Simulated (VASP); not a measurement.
Set up this calculation in VASP 6.6.1, as the native input.

```yaml
Task: single point
Functional: PBEsol
Potentials_or_basis: VASP PAW PBE potentials, release 64 (Hf_pv)
Cutoff: 500 eV
k_mesh: 15 × 15 × 8
Occupations: gaussian, width 0.1 eV
Spin: no spin polarisation
Dipole_correction: no
Further_INCAR_settings: ALGO = Normal; EDIFF = 1e-06; NBANDS = 17
```

The structure of Hf lies in POSCAR:

```
Hf
1.0
    3.1605956815      0.0000000000      0.0000000000
   -1.5802978408      2.7371561513      0.0000000000
    0.0000000000      0.0000000000      4.9951444051
Hf
2
Direct
    0.3333333333      0.6666666667      0.2500000000
    0.6666666667      0.3333333333      0.7500000000
```

These files were run (other wordings do the same):

INCAR

```
SYSTEM = Hf
PREC = Accurate
ENCUT = 500
EDIFF = 1E-6
ISMEAR = 0
SIGMA = 0.1
LREAL = .False.
LASPH = .True.
NELM = 120
ALGO = Normal
ISIF = 2
LWAVE = .False.
LCHARG = .False.
GGA = PS
NBANDS = 17
GGA_COMPAT = .False.
```

KPOINTS

```
Automatic mesh
0
Gamma
  15 15 8
  0 0 0
```

Potentials or basis: VASP PAW PBE potentials, release 64 (Hf_pv).

The run is started by

```sh
$ cat potpaw_PBE.64/Hf_pv/POTCAR > POTCAR
$ mpirun -np 1 vasp_std > vasp.out
```

Results of the run:

```yaml
Pressure: -0.4 GPa
Band_gap_on_the_k_mesh: zero (bands 10 and 11 overlap by 1.61 eV)
```

Caveat: the PAW data sets were made with another functional, which shifts forces and pressure a little; spin-orbit coupling is left out, which moves the levels of the heavy elements.

Wall time 110 s on 1 thread of Intel Xeon 8481C, on a shared host, peak memory 0.21 GiB.
